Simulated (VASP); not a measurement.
A run of VASP 6.6.1 is set up as follows.

Contents of INCAR:

```
SYSTEM = Au
PREC = Accurate
ENCUT = 500
EDIFF = 1E-6
ISMEAR = 0
SIGMA = 0.3
LREAL = .False.
LASPH = .True.
NELM = 120
ALGO = Normal
ISIF = 2
LWAVE = .False.
LCHARG = .True.
GGA = PE
LELF = .True.
LVHAR = .True.
NBANDS = 12
GGA_COMPAT = .False.
```

KPOINTS

```
Automatic mesh
0
Gamma
  24 24 24
  0 0 0
```

Contents of POSCAR:

```
Au
1.0
    0.0000000000      2.0790000000      2.0790000000
    2.0790000000      0.0000000000      2.0790000000
    2.0790000000      2.0790000000      0.0000000000
Au
1
Direct
    0.0000000000      0.0000000000      0.0000000000
```

Potentials or basis: VASP PAW PBE potentials, release 64 (Au).

Run with:

```sh
$ cat potpaw_PBE.64/Au/POTCAR > POTCAR
$ mpirun -np 1 vasp_std > vasp.out
```

What does it give for the band gap on the k mesh?

Zero (an odd number of electrons rules out a gap without spin polarisation).

What does it give for the pressure?

-0.2 GPa.

Caveat: so wide a smearing shifts energies and pressures; spin-orbit coupling is left out, which moves the levels of the heavy elements.

Run time: the PBE single point behind this needed 31 s on one MPI rank of Intel Xeon 8481C. The host was shared with other jobs, which can slow a run.
